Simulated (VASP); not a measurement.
# CdTe in VASP: a series of runs

The runs below take CdTe through single point, with PBE+D3(BJ).

All numbers are computed with VASP 6.6.1; they aren't measurements. Logs are shortened: lines on timing, memory, paths and dates and some standing lists are left out, and cuts for length are marked.

### 1 The cell of the first run

The cell holds a slab with vacuum, 2 atoms: a = 4.960 Å, b = 4.960 Å, c = 28.000 Å, α = 90.00°, β = 90.00°, γ = 120.00°.

### 2 Single point, PBE+D3(BJ)

The input, INCAR:

```
SYSTEM = CdTe
PREC     = Accurate       ! precision mode
ENCUT    = 400            ! plane-wave cutoff, eV
EDIFF    = 1E-6           ! SCF threshold, eV
ISMEAR   = 0              ! smearing method
SIGMA    = 0.02           ! smearing width, eV
LREAL    = .FALSE.        ! projectors in reciprocal space
LASPH    = .TRUE.         ! aspherical terms in the spheres
NELM     = 120            ! most SCF steps
ALGO     = Normal         ! electronic algorithm
ISIF     = 2              ! what is computed and relaxed
LWAVE    = .FALSE.        ! write WAVECAR
LCHARG   = .FALSE.        ! write CHGCAR
LDIPOL   = .TRUE.       
IDIPOL   = 3            
DIPOL    = 0.5 0.5 0.500
GGA      = PE             ! functional
IVDW     = 12             ! dispersion correction
NBANDS   = 16             ! bands
GGA_COMPAT= .FALSE.      
NELMDL   = -8
```

The input, KPOINTS:

```
Automatic mesh
0
G
  9 9 1
  0 0 0
```

The input, POSCAR:

```
CdTe
1.0
    4.9600000000      0.0000000000      0.0000000000
   -2.4800000000      4.2954860028      0.0000000000
    0.0000000000      0.0000000000     28.0000000000
Cd Te
1 1
Direct
    0.3333333333      0.6666666667      0.5127500000
    0.6666666667      0.3333333333      0.4872500000
```

Potentials or basis: VASP PAW PBE potentials, release 64 (Cd, Te).

Run with:

```sh
cat potpaw_PBE.64/Cd/POTCAR potpaw_PBE.64/Te/POTCAR > POTCAR
mpirun -np 1 vasp_std > vasp.out
```

OUTCAR:

```text
SYSTEM = CdTe
   PREC = Accurate
   ENCUT = 400
   EDIFF = 1E-6
   ISMEAR = 0
   LREAL = .FALSE.
   LASPH = .TRUE.
   NELM = 120
   ISIF = 2
   GGA = PE
   IVDW = 12
   NELMDL = -8
 IVDW          = 12

 ion  position               nearest neighbor table
   1  0.333  0.667  0.513-   2 2.95   2 2.95   2 2.95
   2  0.667  0.333  0.487-   1 2.95   1 2.95   1 2.95

  LATTYP: Found a hexagonal cell.
 ALAT       =     4.9600000000
 C/A-ratio  =     5.6451612903

  Lattice vectors:

 A1 = (   4.9600000000,   0.0000000000,   0.0000000000)
 A2 = (  -2.4800000000,   4.2954860028,   0.0000000000)
 A3 = (   0.0000000000,   0.0000000000,  28.0000000000)

Analysis of symmetry for initial positions (statically):
=====================================================================
 Subroutine PRICEL returns:
 Original cell was already a primitive cell.

 Routine SETGRP: Setting up the symmetry group for a
 hexagonal supercell.

 Subroutine GETGRP returns: Found  6 space group operations
 (whereof  6 operations were pure point group operations)
 out of a pool of 24 trial point group operations.

The static configuration has the point symmetry C_3v.

Analysis of symmetry for dynamics (positions and initial velocities):
=====================================================================
 Subroutine PRICEL returns:
 Original cell was already a primitive cell.

 Routine SETGRP: Setting up the symmetry group for a
 hexagonal supercell.

 Subroutine GETGRP returns: Found  6 space group operations
 (whereof  6 operations were pure point group operations)
 out of a pool of 24 trial point group operations.

The dynamic configuration has the point symmetry C_3v.

 Subroutine INISYM returns: Found  6 space group operations
 (whereof  6 operations are pure point group operations),
 and found     1 'primitive' translations

----------------------------------------------------------------------------------------

                                     Primitive cell

  volume of cell :     596.5571

  direct lattice vectors                    reciprocal lattice vectors
     4.960000000  0.000000000  0.000000000     0.201612903  0.116401264  0.000000000
    -2.480000000  4.295486003  0.000000000     0.000000000  0.232802528  0.000000000
     0.000000000  0.000000000 28.000000000     0.000000000  0.000000000  0.035714286

  length of vectors
     4.960000000  4.960000000 28.000000000     0.232802528  0.232802528  0.035714286

  position of ions in fractional coordinates (direct lattice)
     0.333333333  0.666666667  0.512750000
     0.666666667  0.333333333  0.487250000

  ion indices of the primitive-cell ions
   primitive index   ion index
                 1           1
                 2           2

----------------------------------------------------------------------------------------

 KPOINTS: Automatic mesh

Automatic generation of k-mesh.
 Grid dimensions read from file:
 generate k-points for:    9    9    1

 Generating k-lattice:

  Cartesian coordinates                     Fractional coordinates (reciprocal lattice)
     0.022401434  0.012933474  0.000000000     0.111111111  0.000000000  0.000000000
     0.000000000  0.025866948  0.000000000     0.000000000  0.111111111  0.000000000
     0.000000000  0.000000000  0.035714286     0.000000000  0.000000000  1.000000000

  Length of vectors
     0.025866948  0.025866948  0.035714286

  Shift w.r.t. Gamma in fractional coordinates (k-lattice)
     0.000000000  0.000000000  0.000000000

 Subroutine IBZKPT returns following result:
 ===========================================

 Found     12 irreducible k-points:

 Following reciprocal coordinates:
            Coordinates               Weight
  0.000000  0.000000  0.000000      1.000000
  0.111111  0.000000  0.000000      6.000000
  0.222222  0.000000  0.000000      6.000000
  0.333333  0.000000  0.000000      6.000000
  0.444444  0.000000  0.000000      6.000000
  0.111111  0.111111  0.000000      6.000000
  0.222222  0.111111  0.000000     12.000000
  0.333333  0.111111  0.000000     12.000000
  0.444444  0.111111  0.000000      6.000000
  0.222222  0.222222  0.000000      6.000000
  0.333333  0.222222  0.000000     12.000000
  0.333333  0.333333  0.000000      2.000000
   k-points           NKPTS =     12   k-points in BZ     NKDIM =     12   number of bands    NBANDS=     16
   number of dos      NEDOS =    301   number of ions     NIONS =      2
   total plane-waves  NPLWV = 196608
   dimension x,y,z NGX =    32 NGY =   32 NGZ =  192
   dimension x,y,z NGXF=    64 NGYF=   64 NGZF=  384
   ions per type =               1   1
   NGX,Y,Z   is equivalent  to a cutoff of  10.73, 10.73, 11.40 a.u.
   NGXF,Y,Z  is equivalent  to a cutoff of  21.45, 21.45, 22.80 a.u.
 SYSTEM =  CdTe
   PREC   = accura    normal or accurate (medium, high low for compatibility)
   ISTART =      0    job   : 0-new  1-cont  2-samecut
   ICHARG =      2    charge: 1-file 2-atom 10-const
   ISPIN  =      1    spin polarized calculation?
   LNONCOLLINEAR =      F non collinear calculations
   LSORBIT =      F    spin-orbit coupling
   LASPH  =      T    aspherical Exc in radial PAW
   ENCUT  =  400.0 eV  29.40 Ry    5.42 a.u.   8.09  8.09 45.66*2*pi/ulx,y,z
   NELM   =    120;   NELMIN=  2; NELMDL= -8     # of ELM steps
   EDIFF  = 0.1E-05   stopping-criterion for ELM
   LREAL  =      F    real-space projection
   EDIFFG = 0.1E-04   stopping-criterion for IOM
   NSW    =      0    number of steps for IOM
   IBRION =     -1    ionic relax: 0-MD 1-quasi-New 2-CG
   NFREE  =      0    steps in history (QN), initial steepest desc. (CG)
   ISIF   =      2    stress and relaxation
   ISYM   =      2    0-nonsym 1-usesym 2-fastsym
   POTIM  = 0.5000    time-step for ionic-motion
   TEBEG  =    0.0;   TEEND  =   0.0 temperature during run
   PSTRESS=    0.0 pullay stress
   NELECT =      18.0000    total number of electrons
   NUPDOWN=      -1.0000    fix difference up-down
   EMIN   =  10.00;   EMAX   =-10.00  energy-range for DOS
   EFERMI =   0.00;   METHOD = LEGACY
   ISMEAR =     0;   SIGMA  =   0.02  broadening in eV -4-tet -1-fermi 0-gaus
   EFERMI_NEDOS =   21; number of points for ismear=-14 and -15
   IALGO  =     38    algorithm
   IMIX   =      4    mixing-type and parameters
     AMIX     =   0.40;   BMIX     =  1.00
     AMIX_MAG =   1.60;   BMIX_MAG =  1.00
  volume/ion in A,a.u.               =     298.28      2012.88
  Fermi-wavevector in a.u.,A,eV,Ry     =   0.509661  0.963120  3.534176  0.259755
  Thomas-Fermi vector in A             =   1.522281
   LORBIT       =      0    0 simple, 1 ext, 2 COOP (PROOUT), +10 PAW based schemes
   GGA     = PE    functional components
   LHFCALC =     F    Hartree Fock is set to
   AEXX    =    0.0000 exact exchange contribution
   IVDW    =    12    specifies the selected vdW correction
   LEPSILON=     F    determine dielectric tensor
   LRPA    =     F    only Hartree local field effects (RPA)
 non-spin polarized calculation
 Gauss-broadening in eV      SIGMA  =   0.02
  energy-cutoff  :      400.00
  volume of cell :      596.56
 maximum number of plane-waves:     10870
   NGX = 17   NGY = 17   NGZ = 91

 dipolmoment           0.000000      0.000000      0.000001 electrons x Angstroem

 number of electron      17.9999999 magnetization

 dipolmoment           0.000000      0.000000     -0.110286 electrons x Angstroem

 Free energy of the ion-electron system (eV)
  ---------------------------------------------------
  ext. energy  EPLUGINS =         0.00000000
  ---------------------------------------------------
  free energy    TOTEN  =        -4.11672310 eV

  energy without entropy =       -4.11672310  energy(sigma->0) =       -4.11672310

 E-fermi :  -4.5521     XC(G=0):  -1.4665

 val. band max:       -4.6409088650   @ k =   0.0000   0.0000   0.0000
 cond. band min:      -3.6355910292   @ k =   0.0000   0.0000   0.0000
 fundamental gap:      1.0053178358
 Fermi energy:        -4.5521380328

 k-point     1 :       0.0000    0.0000    0.0000
  band No.  band energies     occupation
      1     -14.3312      2.00000
      2     -12.2807      2.00000
      3     -12.2807      2.00000
      4     -12.1738      2.00000
      5     -12.1738      2.00000
      6     -12.1153      2.00000
[... 8 lines left out ...]
     15       0.8575      0.00000
     16       1.0033      0.00000

 k-point     2 :       0.1111    0.0000    0.0000
  band No.  band energies     occupation
      1     -14.3116      2.00000
      2     -12.2776      2.00000
      3     -12.2753      2.00000
      4     -12.1758      2.00000
      5     -12.1725      2.00000
      6     -12.0951      2.00000
[... 8 lines left out ...]
     15       0.9829      0.00000
     16       1.0802      0.00000

 k-point     3 :       0.2222    0.0000    0.0000
  band No.  band energies     occupation
      1     -14.2625      2.00000
      2     -12.2681      2.00000
      3     -12.2622      2.00000
      4     -12.1807      2.00000
      5     -12.1677      2.00000
      6     -12.0374      2.00000
[... 8 lines left out ...]
     15       1.3608      0.00000
     16       1.4569      0.00000

 k-point     4 :       0.3333    0.0000    0.0000
  band No.  band energies     occupation
      1     -14.2078      2.00000
      2     -12.2561      2.00000
      3     -12.2497      2.00000
      4     -12.1858      2.00000
      5     -12.1596      2.00000
      6     -11.9558      2.00000
[... 8 lines left out ...]
     15       1.8911      0.00000
     16       2.1243      0.00000
[... 96 lines left out ...]
 k-point    10 :       0.2222    0.2222    0.0000
  band No.  band energies     occupation
      1     -14.1844      2.00000
      2     -12.2556      2.00000
      3     -12.2428      2.00000
      4     -12.1865      2.00000
      5     -12.1588      2.00000
      6     -11.9087      2.00000
[... 8 lines left out ...]
     15       1.8462      0.00000
     16       2.1726      0.00000

 k-point    11 :       0.3333    0.2222    0.0000
  band No.  band energies     occupation
      1     -14.1582      2.00000
      2     -12.2479      2.00000
      3     -12.2410      2.00000
      4     -12.1882      2.00000
      5     -12.1558      2.00000
      6     -11.8505      2.00000
[... 8 lines left out ...]
     15       2.4320      0.00000
     16       2.5981      0.00000

 k-point    12 :       0.3333    0.3333    0.0000
  band No.  band energies     occupation
      1     -14.1494      2.00000
      2     -12.2443      2.00000
      3     -12.2418      2.00000
      4     -12.1885      2.00000
      5     -12.1563      2.00000
      6     -11.8272      2.00000
[... 8 lines left out ...]
     15       2.5577      0.00000
     16       2.6981      0.00000

------------------------ aborting loop because EDIFF is reached ----------------------------------------

 vacuum level on the upper side and lower side of the slab       (xc-potential included)        -0.464         0.453

 Edisp (eV)   -0.25777

 E8    (eV) :    -0.1225

  FORCE on cell =-STRESS in cart. coord.  units (eV):
  Direction    XX          YY          ZZ          XY          YZ          ZX
  --------------------------------------------------------------------------------------
  -------------------------------------------------------------------------------------
  Total      -3.18822    -3.18822    -0.48238    -0.00000     0.00000     0.00000
  in kB      -8.56264    -8.56264    -1.29552    -0.00000     0.00000     0.00000
  external pressure =       -6.14 kB  Pullay stress =        0.00 kB

 VOLUME and BASIS-vectors are now :
 -----------------------------------------------------------------------------
  energy-cutoff  :      400.00
  volume of cell :      596.56
      direct lattice vectors                 reciprocal lattice vectors
     4.960000000  0.000000000  0.000000000     0.201612903  0.116401264  0.000000000
    -2.480000000  4.295486003  0.000000000     0.000000000  0.232802528  0.000000000
     0.000000000  0.000000000 28.000000000     0.000000000  0.000000000  0.035714286

 POSITION                                       TOTAL-FORCE (eV/Angst)
 -----------------------------------------------------------------------------------
     -0.00000      2.86366     14.35700        -0.000000      0.000000     -0.491115
      2.48000      1.43183     13.64300         0.000000     -0.000000      0.491115
 -----------------------------------------------------------------------------------
    total drift:                                0.000001     -0.000000     -0.000328

  FREE ENERGIE OF THE ION-ELECTRON SYSTEM (eV)
  ---------------------------------------------------
  free  energy   TOTEN  =        -4.3744968332 eV

  energy  without entropy=       -4.3744968332  energy(sigma->0) =       -4.37449683

 vacuum level on the upper side and lower side of the slab         0.360         1.296
```

Wall time 2.8 min (1 thread of Intel Xeon (Emerald Rapids), shared host); peak memory 0.47 GiB.

What came out:

| Property | Result |
| --- | --- |
| Free energy | -4.3745 eV |
| Largest force | 0.491 eV/Å |
| Band gap on the k mesh | 1.01 eV |
| Dispersion energy per atom | -0.129 eV |

Forces in eV/Å, atoms in the order of the input:
```
Cd   0.000  0.000 -0.491
Te   0.000  0.000  0.491
```

Caveat: spin-orbit coupling is left out, which moves the levels of the heavy elements.

### 3 Single point, PBE+D3(BJ)

This run uses another cell than the first one.

The input, INCAR:

```
PREC = Accurate
ENCUT = 400
EDIFF = 1E-6
ISMEAR = 0
SIGMA = 0.02
LREAL = F
LASPH = T
NELM = 120
ALGO = Normal
ISIF = 2
LWAVE = F
LCHARG = F
LDIPOL = T
IDIPOL = 3
DIPOL = 0.5 0.5 0.500
GGA = PE
IVDW = 12
NBANDS = 16
GGA_COMPAT = F
NELMDL = -8
```

The input, KPOINTS:

```
regular mesh
0
Gamma
  9 9 1
```

The input, POSCAR:

```
CdTe
1.0
    4.5090000000      0.0000000000      0.0000000000
   -2.2545000000      3.9049085457      0.0000000000
    0.0000000000      0.0000000000     28.0000000000
Cd Te
1 1
Direct
    0.3333333333      0.6666666667      0.5025535714
    0.6666666667      0.3333333333      0.4974464286
```

Potentials or basis: VASP PAW PBE potentials, release 64 (Cd, Te).

Run with:

```sh
cat potpaw_PBE.64/Cd/POTCAR potpaw_PBE.64/Te/POTCAR > POTCAR
mpirun -np 1 vasp_std > vasp.out
```

Run time: 2.3 min. Hardware: 1 thread of Intel Xeon 8481C, shared host; peak memory 0.42 GiB.

Results (log left out):

- Free energy: -4.3984 eV
- Largest force: 0.178 eV/Å
- Band gap on the k mesh: 1.48 eV
- Dispersion energy per atom: -0.167 eV

Forces on the atoms (eV/Å):
```
Cd   0.000  0.000  0.178
Te   0.000  0.000 -0.178
```

Levels at points of the mesh, in eV from the valence-band top:
| k point | band 7 | band 8 | band 9 | band 10 | band 11 | band 12 |
| --- | --- | --- | --- | --- | --- | --- |
| (0.00, 0.00, 0.00) | -1.51 | 0.00 | 0.00 | 1.48 | 4.51 | 5.01 |

Caveat: spin-orbit coupling is left out, which moves the levels of the heavy elements.

### 4 Single point, PBE+D3(BJ)

This run uses another cell than the first one.

INCAR is that of step 3.

The input, KPOINTS:

```
Automatic mesh
0
Gamma
  9 9 1
```

The input, POSCAR:

```
CdTe
1.0
    4.6900000000      0.0000000000      0.0000000000
   -2.3450000000      4.0616591438      0.0000000000
    0.0000000000      0.0000000000     28.0000000000
Cd Te
1 1
Direct
    0.3333333333      0.6666666667      0.5051071429
    0.6666666667      0.3333333333      0.4948928571
```

Potentials or basis: VASP PAW PBE potentials, release 64 (Cd, Te).

Run with:

```sh
cat potpaw_PBE.64/Cd/POTCAR potpaw_PBE.64/Te/POTCAR > POTCAR
mpirun -np 1 vasp_std > vasp.out
```

OUTCAR:

```text
PREC = Accurate
   ENCUT = 400
   EDIFF = 1E-6
   ISMEAR = 0
   LREAL = F
   LASPH = T
   NELM = 120
   ISIF = 2
   GGA = PE
   IVDW = 12
   NELMDL = -8
 IVDW          = 12

 ion  position               nearest neighbor table
   1  0.333  0.667  0.505-   2 2.72   2 2.72   2 2.72
   2  0.667  0.333  0.495-   1 2.72   1 2.72   1 2.72

  LATTYP: Found a hexagonal cell.
 ALAT       =     4.6900000000
 C/A-ratio  =     5.9701492537

  Lattice vectors:

 A1 = (   4.6900000000,   0.0000000000,   0.0000000000)
[... 407 lines left out ...]

 Edisp (eV)   -0.30113

 E8    (eV) :    -0.1443

  FORCE on cell =-STRESS in cart. coord.  units (eV):
  Direction    XX          YY          ZZ          XY          YZ          ZX
  --------------------------------------------------------------------------------------
  -------------------------------------------------------------------------------------
  Total       0.40154     0.40154    -0.10027     0.00000     0.00000     0.00000
  in kB       1.20616     1.20616    -0.30120     0.00000     0.00000     0.00000
  external pressure =        0.70 kB  Pullay stress =        0.00 kB

 VOLUME and BASIS-vectors are now :
 -----------------------------------------------------------------------------
  energy-cutoff  :      400.00
  volume of cell :      533.38
      direct lattice vectors                 reciprocal lattice vectors
     4.690000000  0.000000000  0.000000000     0.213219616  0.123102403  0.000000000
    -2.345000000  4.061659144  0.000000000     0.000000000  0.246204806  0.000000000
     0.000000000  0.000000000 28.000000000     0.000000000  0.000000000  0.035714286

 POSITION                                       TOTAL-FORCE (eV/Angst)
 -----------------------------------------------------------------------------------
     -0.00000      2.70777     14.14300         0.000000      0.000000      0.110090
      2.34500      1.35389     13.85700        -0.000000     -0.000000     -0.110090
 -----------------------------------------------------------------------------------
    total drift:                                0.000000      0.000000     -0.000147

  FREE ENERGIE OF THE ION-ELECTRON SYSTEM (eV)
  ---------------------------------------------------
  free  energy   TOTEN  =        -4.5962665074 eV

  energy  without entropy=       -4.5962665074  energy(sigma->0) =       -4.59626651

 vacuum level on the upper side and lower side of the slab         0.733         1.146
```

stdout:

```text
POSCAR found type information on POSCAR CdTe
 POSCAR found :  2 types and       2 ions
 scaLAPACK will be used
 LDA part: xc-table for (Slater+PW92), standard interpolation
 POSCAR, INCAR and KPOINTS ok, starting setup
 FFT: planning ... GRIDC
 FFT: planning ... GRID_SOFT
 FFT: planning ... GRID
 WAVECAR not read
 entering main loop
```

It took 1.9 min on 1 thread of Intel Xeon (Emerald Rapids), shared host; peak memory 0.48 GiB.

What came out:

```yaml
Free_energy: -4.5963 eV
Largest_force: 0.110 eV/Å
Band_gap_on_the_k_mesh: 1.15 eV
Dispersion_energy_per_atom: -0.151 eV
```

Forces on the atoms (eV/Å):
```
Cd   0.000  0.000  0.110
Te   0.000  0.000 -0.110
```

Caveat: spin-orbit coupling is left out, which moves the levels of the heavy elements.

### 5 Overview

```tsv
cell	gap on the mesh (eV)	largest force (eV/Å)
a = 4.960, b = 4.960, c = 28.000 Å, angles 90.0, 90.0, 120.0°, 2 atoms, atomic positions A	1.01	0.49
a = 4.509, b = 4.509, c = 28.000 Å, angles 90.0, 90.0, 120.0°, 2 atoms, atomic positions B	1.48	0.18
a = 4.690, b = 4.690, c = 28.000 Å, angles 90.0, 90.0, 120.0°, 2 atoms, atomic positions C	1.15	0.11
```

Alike in all rows: task single point; level PBE+D3(BJ); potentials or basis VASP PAW PBE potentials, release 64 (Cd, Te); no spin polarisation; k mesh 9 × 9 × 1; cutoff (eV) 400; smearing gaussian 0.02 eV.

Caveats: spin-orbit coupling is left out, which moves the levels of the heavy elements.

Total energies depend on the potentials used, so only differences within one code and one set of settings carry meaning.
